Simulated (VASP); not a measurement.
# Cu (Fm-3m) in VASP: notebook, part 2 of 2

VASP 6.6.1. Earlier steps stand in the parts before.

## 4. Relaxation of cell and atoms, LDA

This run uses another cell than the first one, of 11.49 Å³/atom.

File INCAR:

```
SYSTEM = Cu
PREC     = Accurate       ! precision mode
ENCUT    = 600            ! plane-wave cutoff, eV
EDIFF    = 1E-7           ! SCF threshold, eV
ISMEAR   = 0              ! smearing method
SIGMA    = 0.1            ! smearing width, eV
LREAL    = .FALSE.        ! projectors in reciprocal space
LASPH    = .TRUE.         ! aspherical terms in the spheres
NELM     = 120            ! most SCF steps
ALGO     = Normal         ! electronic algorithm
ISIF     = 3              ! what is computed and relaxed
LWAVE    = .FALSE.        ! write WAVECAR
LCHARG   = .FALSE.        ! write CHGCAR
GGA      = CA             ! functional
IBRION   = 2              ! ionic algorithm
NSW      = 100            ! ionic steps
EDIFFG   = -0.002         ! ionic threshold
GGA_COMPAT= .FALSE.      
NELMIN   = 4
```

File KPOINTS:

```
Automatic mesh
0
G
  20 20 20
  0 0 0
```

File POSCAR:

```
Cu
1.0
    0.0000000000      1.7909550000      1.7909550000
    1.7909550000      0.0000000000      1.7909550000
    1.7909550000      1.7909550000      0.0000000000
Cu
1
Direct
    0.0000000000      0.0000000000      0.0000000000
```

Potentials or basis: VASP PAW LDA potentials, release 64 (Cu).

Command:

```console
cat potpaw_LDA.64/Cu/POTCAR > POTCAR
mpirun -np 1 vasp_std > vasp.out
```

OUTCAR:

```text
SYSTEM = Cu
   PREC = Accurate
   ENCUT = 600
   EDIFF = 1E-7
   ISMEAR = 0
   LREAL = .FALSE.
   LASPH = .TRUE.
   NELM = 120
   ISIF = 3
   GGA = CA
   IBRION = 2
   NSW = 100
   EDIFFG = -0.002
   NELMIN = 4

 ion  position               nearest neighbor table
   1  0.000  0.000  0.000-

  LATTYP: Found a face centered cubic cell.
 ALAT       =     3.5819100000

  Lattice vectors:

 A1 = (   0.0000000000,   1.7909550000,   1.7909550000)
 A2 = (   1.7909550000,   0.0000000000,   1.7909550000)
 A3 = (   1.7909550000,   1.7909550000,   0.0000000000)

Analysis of symmetry for initial positions (statically):
=====================================================================
 Subroutine PRICEL returns:
 Original cell was already a primitive cell.

 Routine SETGRP: Setting up the symmetry group for a
 face centered cubic supercell.

 Subroutine GETGRP returns: Found 48 space group operations
 (whereof 48 operations were pure point group operations)
 out of a pool of 48 trial point group operations.

The static configuration has the point symmetry O_h .

Analysis of symmetry for dynamics (positions and initial velocities):
=====================================================================
 Subroutine PRICEL returns:
 Original cell was already a primitive cell.
[... 165 lines left out ...]
  external PRESSURE =     -79.9434558 kB  Pullay stress =       0.0000000 kB
[... 162 lines left out ...]
--------------------------------------- Ionic step        6  -------------------------------------------

 number of electron      11.0000001 magnetization

 Free energy of the ion-electron system (eV)
  ---------------------------------------------------
  ext. energy  EPLUGINS =         0.00000000
  ---------------------------------------------------
  free energy    TOTEN  =        -4.70944772 eV

  energy without entropy =       -4.70819687  energy(sigma->0) =       -4.70882230

 E-fermi :   8.3120     XC(G=0): -13.5560

 val. band max:        8.2558253730   @ k =   0.4500   0.3000   0.0000
 cond. band min:       8.3211339090   @ k =   0.5000   0.2500   0.1000
 fundamental gap:      0.0653085360
 Fermi energy:         8.3119667816

 k-point     1 :       0.0000    0.0000    0.0000
  band No.  band energies     occupation
      1      -1.6084      2.00000
      2       5.0200      2.00000
      3       5.0200      2.00000
      4       5.0200      2.00000
      5       5.9632      2.00000
      6       5.9632      2.00000
      7      31.6225      0.00000
      8      34.7044      0.00000
      9      34.7044      0.00000
[... 265 lines left out ...]
 k-point    24 :      -0.3500    0.0500    0.0000
  band No.  band energies     occupation
      1       2.3316      2.00000
      2       5.0536      2.00000
      3       5.0991      2.00000
      4       5.2398      2.00000
      5       6.3145      2.00000
      6       6.6292      2.00000
      7      16.0716      0.00000
      8      28.9973      0.00000
      9      31.3866      0.00000

 [... further k-points ...]

------------------------ aborting loop because EDIFF is reached ----------------------------------------

  FORCE on cell =-STRESS in cart. coord.  units (eV):
  Direction    XX          YY          ZZ          XY          YZ          ZX
  --------------------------------------------------------------------------------------
  -------------------------------------------------------------------------------------
  Total       -0.0014797     -0.0014797     -0.0014797      0.0000000     -0.0000000      0.0000000
  in kB       -0.2167113     -0.2167113     -0.2167113      0.0000000     -0.0000000      0.0000000
  external PRESSURE =      -0.2167113 kB  Pullay stress =       0.0000000 kB
[... 16 lines left out ...]
  FREE ENERGIE OF THE ION-ELECTRON SYSTEM (eV)
  ---------------------------------------------------
  free  energy   TOTEN  =        -4.7094477227 eV

  energy  without entropy=       -4.7081968711  energy(sigma->0) =       -4.70882230

 reached required accuracy - stopping structural energy minimisation
```

OSZICAR:

```text
N       E                     dE             d eps       ncg     rms          rms(c)
DAV:   1     0.382409579097E+02    0.38241E+02   -0.62160E+03  4744   0.234E+03
DAV:   2    -0.520814190249E+01   -0.43449E+02   -0.41406E+02  4652   0.208E+02
[... 43 lines left out ...]
   5 F= -.47094468E+01 E0= -.47088213E+01  d E =-.340819E-05
       N       E                     dE             d eps       ncg     rms          rms(c)
DAV:   1    -0.470947055634E+01   -0.23779E-04   -0.44942E-04  4838   0.579E-01    0.391E-02
DAV:   2    -0.470945485317E+01    0.15703E-04   -0.32957E-04  4827   0.440E-01    0.147E-02
DAV:   3    -0.470944836349E+01    0.64897E-05   -0.49533E-05  4786   0.175E-01    0.554E-03
DAV:   4    -0.470944772179E+01    0.64170E-06   -0.80534E-07  5620   0.123E-02    0.215E-04
DAV:   5    -0.470944772265E+01   -0.86197E-09   -0.39714E-09  2370   0.833E-04
   6 F= -.47094477E+01 E0= -.47088223E+01  d E =-.434512E-05
```

CONTCAR:

```text
Cu
   1.00000000000000
     0.0000000000000000    1.7619477614939520    1.7619477614939520
     1.7619477614939520    0.0000000000000000    1.7619477614939520
     1.7619477614939520    1.7619477614939520   -0.0000000000000000
  Cu
     1
Direct
     0.0000000000000000    0.0000000000000000    0.0000000000000000

  0.00000000E+00  0.00000000E+00  0.00000000E+00
```

Run time: 78 s. Hardware: 1 thread of Intel Xeon 8481C, shared host; peak memory 0.16 GiB.

Results:

```
Free energy                           : -4.7094 eV
Relaxed volume                        : 10.94 Å³/atom
Relaxed cell                          : a = 2.492 Å, b = 2.492 Å, c = 2.492 Å, α = 60.00°, β = 60.00°, γ = 60.00°
Space group after relaxing (to 0.1 Å) : Fm-3m (No. 225)
Energy gained by relaxing             : 14.4 meV/atom
Ionic steps                           : 6
Pressure after relaxing               : 0.0 GPa
Band gap on the k mesh                : zero (an odd number of electrons rules out a gap without spin polarisation)
```

The path:
```tsv
step	energy change (eV)	largest force (eV/Å)	pressure (GPa)	volume (Å³)
1	0.0000	0.0000	-7.99	11.49
2	-0.0064	0.0000	7.05	10.56
3	-0.0144	0.0000	-0.03	10.94
4	-0.0144	0.0000	0.14	10.93
5	-0.0144	0.0000	-0.05	10.94
6	-0.0144	0.0000	-0.02	10.94
```

Final structure:
```
Cu
1.0
     0.00000    1.76195    1.76195
     1.76195    0.00000    1.76195
     1.76195    1.76195    0.00000
Cu
1
Cartesian
  0.0000 0.0000 0.0000
```

## 5. Overview

```csv
task,cell,k mesh,gap on the mesh (eV),pressure (GPa)
single point,"a = 2.488 Å, angles 60.0°, 1 atom",20 × 20 × 20,none,0.9
single point,"a = 2.533 Å, angles 60.0°, 1 atom",8 × 8 × 8,none,-7.1
relaxation of cell and atoms,"relaxed from a = 2.533 Å, angles 60.0°, 1 atom",20 × 20 × 20,none,0.0
```

Alike in all rows: level LDA; potentials or basis VASP PAW LDA potentials, release 64 (Cu); no spin polarisation; cutoff (eV) 600; smearing gaussian 0.1 eV.

Caveats: some runs use coarse meshes.

Absolute energies hang on the potentials; compare differences alone.

The gap in the log of VASP goes by the Fermi energy; the results here count the filled bands.